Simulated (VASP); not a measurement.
# ScCu (P4/mmm) in VASP: a series of runs

Runs on ScCu. Level: LDA. Tasks: electric field gradients.

Program: VASP 6.6.1. These are calculated values, not measurements. Logs are shortened: lines on timing, memory, paths and dates and some standing lists are left out, and cuts for length are marked.

### 1 The cell of the first run

The structure is tetragonal, space group P4/mmm (No. 123). Conventional cell: a = 3.256 Å, b = 3.256 Å, c = 3.223 Å, α = 90.00°, β = 90.00°, γ = 90.00°. Sc (site symmetry 4/mmm) has 8 Cu at 2.81 Å and 6 Sc at 3.22 to 3.26 Å within 3.7 Å. Cu (site symmetry 4/mmm) has 8 Sc at 2.81 Å and 6 Cu at 3.22 to 3.26 Å within 3.7 Å.

### 2 Electric field gradients, LDA (zz strain of -1 %)

File INCAR:

```
SYSTEM = ScCu
  PREC = Accurate
  ENCUT = 520
  EDIFF = 1E-8
  ISMEAR = -1
  SIGMA = 0.05
  LREAL = .False.
  LASPH = .True.
  NELM = 120
  ALGO = Normal
  ISIF = 2
  LWAVE = .False.
  LCHARG = .False.
  GGA = CA
  LEFG = .True.
  NBANDS = 18
  GGA_COMPAT = .False.
```

File KPOINTS:

```
regular mesh
0
Gamma
  11 11 11
  0 0 0
```

File POSCAR:

```
ScCu
1.0
    3.2560000000      0.0000000000      0.0000000000
    0.0000000000      3.2560000000      0.0000000000
    0.0000000000      0.0000000000      3.2234400000
Sc Cu
1 1
Direct
    0.5000000000      0.5000000000      0.5000000000
    0.0000000000      0.0000000000      0.0000000000
```

Potentials or basis: VASP PAW LDA potentials, release 64 (Sc_sv, Cu).

Launch:

```
> cat potpaw_LDA.64/Sc_sv/POTCAR potpaw_LDA.64/Cu/POTCAR > POTCAR
> mpirun -np 1 vasp_std > vasp.out
```

OUTCAR:

```text
SYSTEM = ScCu
   PREC = Accurate
   ENCUT = 520
   EDIFF = 1E-8
   ISMEAR = -1
   LREAL = .False.
   LASPH = .True.
   NELM = 120
   ISIF = 2
   GGA = CA

 ion  position               nearest neighbor table
   1  0.500  0.500  0.500-   2 2.81   2 2.81   2 2.81   2 2.81   2 2.81   2 2.81   2 2.81   2 2.81

   2  0.000  0.000  0.000-   1 2.81   1 2.81   1 2.81   1 2.81   1 2.81   1 2.81   1 2.81   1 2.81

  LATTYP: Found a simple tetragonal cell.
 ALAT       =     3.2560000000
 C/A-ratio  =     0.9900000000

  Lattice vectors:

 A1 = (   3.2560000000,   0.0000000000,   0.0000000000)
 A2 = (   0.0000000000,   3.2560000000,   0.0000000000)
 A3 = (   0.0000000000,   0.0000000000,   3.2234400000)

Analysis of symmetry for initial positions (statically):
=====================================================================
 Subroutine PRICEL returns:
 Original cell was already a primitive cell.

 Routine SETGRP: Setting up the symmetry group for a
 simple tetragonal supercell.

 Subroutine GETGRP returns: Found 16 space group operations
 (whereof 16 operations were pure point group operations)
 out of a pool of 16 trial point group operations.

The static configuration has the point symmetry D_4h.

Analysis of symmetry for dynamics (positions and initial velocities):
=====================================================================
 Subroutine PRICEL returns:
 Original cell was already a primitive cell.

 Routine SETGRP: Setting up the symmetry group for a
 simple tetragonal supercell.

 Subroutine GETGRP returns: Found 16 space group operations
 (whereof 16 operations were pure point group operations)
 out of a pool of 16 trial point group operations.

The dynamic configuration has the point symmetry D_4h.

 Subroutine INISYM returns: Found 16 space group operations
 (whereof 16 operations are pure point group operations),
 and found     1 'primitive' translations

----------------------------------------------------------------------------------------

                                     Primitive cell

  volume of cell :      34.1734

  direct lattice vectors                    reciprocal lattice vectors
     3.256000000  0.000000000  0.000000000     0.307125307  0.000000000  0.000000000
     0.000000000  3.256000000  0.000000000     0.000000000  0.307125307  0.000000000
     0.000000000  0.000000000  3.223440000     0.000000000  0.000000000  0.310227583

  length of vectors
     3.256000000  3.256000000  3.223440000     0.307125307  0.307125307  0.310227583

  position of ions in fractional coordinates (direct lattice)
     0.500000000  0.500000000  0.500000000
     0.000000000  0.000000000  0.000000000

  ion indices of the primitive-cell ions
   primitive index   ion index
                 1           1
                 2           2

----------------------------------------------------------------------------------------

 KPOINTS: regular mesh

Automatic generation of k-mesh.
 Grid dimensions read from file:
 generate k-points for:   11   11   11

 Generating k-lattice:

  Cartesian coordinates                     Fractional coordinates (reciprocal lattice)
     0.027920482  0.000000000  0.000000000     0.090909091  0.000000000  0.000000000
     0.000000000  0.027920482  0.000000000     0.000000000  0.090909091  0.000000000
     0.000000000  0.000000000  0.028202508     0.000000000  0.000000000  0.090909091

  Length of vectors
     0.027920482  0.027920482  0.028202508

  Shift w.r.t. Gamma in fractional coordinates (k-lattice)
     0.000000000  0.000000000  0.000000000

 Subroutine IBZKPT returns following result:
 ===========================================

 Found    126 irreducible k-points:

 Following reciprocal coordinates:
            Coordinates               Weight
  0.000000  0.000000  0.000000      1.000000
  0.090909  0.000000  0.000000      4.000000
  0.181818  0.000000  0.000000      4.000000
  0.272727  0.000000  0.000000      4.000000
  0.363636  0.000000  0.000000      4.000000
  0.454545  0.000000  0.000000      4.000000
[... 16 lines left out ...]
  0.090909  0.000000  0.090909      8.000000
  0.181818  0.000000  0.090909      8.000000
 [... further k-points ...]
   k-points           NKPTS =    126   k-points in BZ     NKDIM =    126   number of bands    NBANDS=     18
   number of dos      NEDOS =    301   number of ions     NIONS =      2
   total plane-waves  NPLWV =  13824
   dimension x,y,z NGX =    24 NGY =   24 NGZ =   24
   dimension x,y,z NGXF=    48 NGYF=   48 NGZF=   48
   ions per type =               1   1
   NGX,Y,Z   is equivalent  to a cutoff of  12.25, 12.25, 12.38 a.u.
   NGXF,Y,Z  is equivalent  to a cutoff of  24.51, 24.51, 24.76 a.u.
 SYSTEM =  ScCu
   PREC   = accura    normal or accurate (medium, high low for compatibility)
   ISTART =      0    job   : 0-new  1-cont  2-samecut
   ICHARG =      2    charge: 1-file 2-atom 10-const
   ISPIN  =      1    spin polarized calculation?
   LNONCOLLINEAR =      F non collinear calculations
   LSORBIT =      F    spin-orbit coupling
   LASPH  =      T    aspherical Exc in radial PAW
   ENCUT  =  520.0 eV  38.22 Ry    6.18 a.u.   6.05  6.05  5.99*2*pi/ulx,y,z
   NELM   =    120;   NELMIN=  2; NELMDL= -5     # of ELM steps
   EDIFF  = 0.1E-07   stopping-criterion for ELM
   LREAL  =      F    real-space projection
   EDIFFG = 0.1E-06   stopping-criterion for IOM
   NSW    =      0    number of steps for IOM
   IBRION =     -1    ionic relax: 0-MD 1-quasi-New 2-CG
   NFREE  =      0    steps in history (QN), initial steepest desc. (CG)
   ISIF   =      2    stress and relaxation
   ISYM   =      2    0-nonsym 1-usesym 2-fastsym
   POTIM  = 0.5000    time-step for ionic-motion
   TEBEG  =    0.0;   TEEND  =   0.0 temperature during run
   PSTRESS=    0.0 pullay stress
   NELECT =      22.0000    total number of electrons
   NUPDOWN=      -1.0000    fix difference up-down
   EMIN   =  10.00;   EMAX   =-10.00  energy-range for DOS
   EFERMI =   0.00;   METHOD = LEGACY
   ISMEAR =    -1;   SIGMA  =   0.05  broadening in eV -4-tet -1-fermi 0-gaus
   EFERMI_NEDOS =   21; number of points for ismear=-14 and -15
   IALGO  =     38    algorithm
   IMIX   =      4    mixing-type and parameters
     AMIX     =   0.40;   BMIX     =  1.00
     AMIX_MAG =   1.60;   BMIX_MAG =  1.00
  volume/ion in A,a.u.               =      17.09       115.31
  Fermi-wavevector in a.u.,A,eV,Ry     =   1.413577  2.671274 27.187176  1.998201
  Thomas-Fermi vector in A             =   2.535209
   LORBIT       =      0    0 simple, 1 ext, 2 COOP (PROOUT), +10 PAW based schemes
   GGA     = CA    functional components
   LHFCALC =     F    Hartree Fock is set to
   AEXX    =    0.0000 exact exchange contribution
   IVDW    =     0    specifies the selected vdW correction
   LEPSILON=     F    determine dielectric tensor
   LRPA    =     F    only Hartree local field effects (RPA)
 non-spin polarized calculation
  energy-cutoff  :      520.00
  volume of cell :       34.17
 maximum number of plane-waves:       934
   NGX = 13   NGY = 13   NGZ = 11

 number of electron      21.9999984 magnetization

 Free energy of the ion-electron system (eV)
  ---------------------------------------------------
  ext. energy  EPLUGINS =         0.00000000
  ---------------------------------------------------
  free energy    TOTEN  =       -11.91986259 eV

  energy without entropy =      -11.90534473  energy(sigma->0) =      -11.91260366

 E-fermi :   5.3521     XC(G=0): -11.4790

 val. band max:        5.3502149858   @ k =   0.2727   0.0000   0.1818
 cond. band min:       5.3549837908   @ k =   0.2727   0.0000   0.2727
 fundamental gap:      0.0047688050
 Fermi energy:         5.3520987545

 k-point     1 :       0.0000    0.0000    0.0000
  band No.  band energies     occupation
      1     -43.7171      2.00000
      2     -22.5745      2.00000
      3     -22.5745      2.00000
      4     -22.5678      2.00000
      5      -1.7267      2.00000
      6       1.4484      2.00000
[... 10 lines left out ...]
     17      12.0915      0.00000
     18      12.3696      0.00000
[... 463 lines left out ...]
 k-point    24 :       0.1818    0.0000    0.0909
  band No.  band energies     occupation
      1     -43.7084      2.00000
      2     -22.6443      2.00000
      3     -22.5829      2.00000
      4     -22.5669      2.00000
      5      -1.0661      2.00000
      6       1.5881      2.00000
[... 10 lines left out ...]
     17      12.8481      0.00000
     18      13.5747      0.00000

 [... further k-points ...]

------------------------ aborting loop because EDIFF is reached ----------------------------------------

  FORCE on cell =-STRESS in cart. coord.  units (eV):
  Direction    XX          YY          ZZ          XY          YZ          ZX
  --------------------------------------------------------------------------------------
  -------------------------------------------------------------------------------------
  Total       -1.3851932     -1.3851932     -1.3027783      0.0000000      0.0000000     -0.0000000
  in kB      -64.9430310    -64.9430310    -61.0791142      0.0000000      0.0000000     -0.0000000
  external PRESSURE =     -63.6550588 kB  Pullay stress =       0.0000000 kB

 VOLUME and BASIS-vectors are now :
 -----------------------------------------------------------------------------
  energy-cutoff  :      520.00
  volume of cell :       34.17
      direct lattice vectors                 reciprocal lattice vectors
     3.256000000  0.000000000  0.000000000     0.307125307  0.000000000  0.000000000
     0.000000000  3.256000000  0.000000000     0.000000000  0.307125307  0.000000000
     0.000000000  0.000000000  3.223440000     0.000000000  0.000000000  0.310227583

 POSITION                                       TOTAL-FORCE (eV/Angst)
 -----------------------------------------------------------------------------------
      1.62800      1.62800      1.61172         0.000000      0.000000      0.000000
      0.00000      0.00000      0.00000         0.000000      0.000000      0.000000
 -----------------------------------------------------------------------------------
    total drift:                                0.000000      0.000000     -0.000000

  FREE ENERGIE OF THE ION-ELECTRON SYSTEM (eV)
  ---------------------------------------------------
  free  energy   TOTEN  =       -11.9198625857 eV

  energy  without entropy=      -11.9053447268  energy(sigma->0) =      -11.91260366

 Electric field gradients (V/A^2)
---------------------------------------------------------------------
 ion       V_xx      V_yy      V_zz      V_xy      V_xz      V_yz
---------------------------------------------------------------------
   1      -0.774    -0.774     1.548    -0.000    -0.000    -0.000
   2      -0.274    -0.274     0.548    -0.000     0.000     0.000
---------------------------------------------------------------------

 Electric field gradients after diagonalization (V/A^2)
 (convention: |V_zz| > |V_xx| > |V_yy|)
----------------------------------------------------------------------
 ion       V_xx      V_yy      V_zz     asymmetry (V_yy - V_xx)/ V_zz
----------------------------------------------------------------------
   1      -0.774    -0.774     1.548       0.000
   2      -0.274    -0.274     0.548       0.000
----------------------------------------------------------------------

           NMR quadrupolar parameters

 Cq : quadrupolar parameter    Cq=e*Q*V_zz/h
 eta: asymmetry parameters     (V_yy - V_xx)/ V_zz
 Q  : nuclear electric quadrupole moment in mb (millibarn)
----------------------------------------------------------------------
 ion       Cq(MHz)       eta       Q (mb)
----------------------------------------------------------------------
   1       0.004       0.000       1.000
   2       0.001       0.000       1.000
----------------------------------------------------------------------
```

It took 43 s on 1 thread of Intel Xeon 8481C, shared host; peak memory 0.19 GiB.

What came out:

```yaml
Free_energy: -11.9199 eV
Pressure: -6.4 GPa
Band_gap_on_the_k_mesh: zero (bands 11 and 12 overlap by 1.83 eV)
Largest_electric_field_gradient_by_atom: Sc +1.5; Cu +0.5 V/Å²
```

Electric field gradients, principal values (V/Å²):
```
atom   least  middle  greatest (by size)
1 Sc  -0.774  -0.774               1.548
2 Cu  -0.274  -0.274               0.548
```

Caveat: the cell differs from its parent crystal (zz strain of -1 %); the cell stands under tension; without QUAD_EFG the Cq values of the log hold for a quadrupole moment of 1 mb, not for the nuclei.

[end of part 1 of 3]
